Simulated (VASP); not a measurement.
Wanted: the native input for a VASP 6.6.1 run.

```
Task                   : single point
Functional             : PBE
Potentials or basis    : VASP PAW PBE potentials, release 64 (Si, O)
Cutoff                 : 520 eV
k mesh                 : 3 × 3 × 3
Occupations            : fermi-dirac, width 0.02 eV
Spin                   : no spin polarisation
Dipole correction      : no
Further INCAR settings : LREAL = Auto; ALGO = Normal; EDIFF = 1e-06; NBANDS = 82
```

The structure of SiO2 lies in POSCAR:

```
SiO2
1.0
    7.0817519600      0.0000000000      0.0000000000
    0.0000000000      7.0817519600      0.0000000000
    0.0000000000      0.0000000000      7.0817519600
Si O
8 16
Direct
    0.9771261196      0.5228738804      0.4771261196
    0.5228738804      0.4771261196      0.9771261196
    0.4771261196      0.9771261196      0.5228738804
    0.0228738804      0.0228738804      0.0228738804
    0.7141776235      0.7858223765      0.2141776235
    0.7858223765      0.2141776235      0.7141776235
    0.2141776235      0.7141776235      0.7858223765
    0.2858223765      0.2858223765      0.2858223765
    0.8607174292      0.3328253979      0.5326131897
    0.3607174292      0.1671746021      0.4673868103
    0.1392825708      0.8328253979      0.9673868103
    0.1671746021      0.4673868103      0.3607174292
    0.9673868103      0.1392825708      0.8328253979
    0.4673868103      0.3607174292      0.1671746021
    0.3328253979      0.5326131897      0.8607174292
    0.5326131897      0.8607174292      0.3328253979
    0.1541928674      0.1541928674      0.1541928674
    0.3458071326      0.8458071326      0.6541928674
    0.6541928674      0.3458071326      0.8458071326
    0.8458071326      0.6541928674      0.3458071326
    0.6392825708      0.6671746021      0.0326131897
    0.0326131897      0.6392825708      0.6671746021
    0.6671746021      0.0326131897      0.6392825708
    0.8328253979      0.9673868103      0.1392825708
```

These files were run (other wordings do the same):

INCAR

```
ALGO     = Normal         # electronic algorithm
EDIFF    = 1E-6           # SCF threshold, eV
ENCUT    = 520            # plane-wave cutoff, eV
GGA      = PE             # functional
ISIF     = 2              # what is computed and relaxed
ISMEAR   = -1             # smearing method
LASPH    = T              # aspherical terms in the spheres
LCHARG   = F              # write CHGCAR
LREAL    = Auto         
LWAVE    = F              # write WAVECAR
NBANDS   = 82             # bands
NELM     = 80             # most SCF steps
PREC     = Accurate       # precision mode
SIGMA    = 0.02           # smearing width, eV
```

KPOINTS

```
k-points
0
Gamma
  3 3 3
```

Potentials or basis: VASP PAW PBE potentials, release 64 (Si, O).

Launch:

```sh
$ cat potpaw_PBE.64/Si/POTCAR potpaw_PBE.64/O/POTCAR > POTCAR
$ mpirun -np 1 vasp_std > vasp.out
```

It gave:

- Pressure: 1.2 GPa
- Largest force: 0.052 eV/Å
- Band gap on the k mesh: 5.75 eV (least direct gap 5.76 eV)

Wall time 2.2 min on 1 thread of Intel(R) Xeon(R) Platinum 8488C (Sapphire Rapids), on a shared host, peak memory 0.41 GiB.
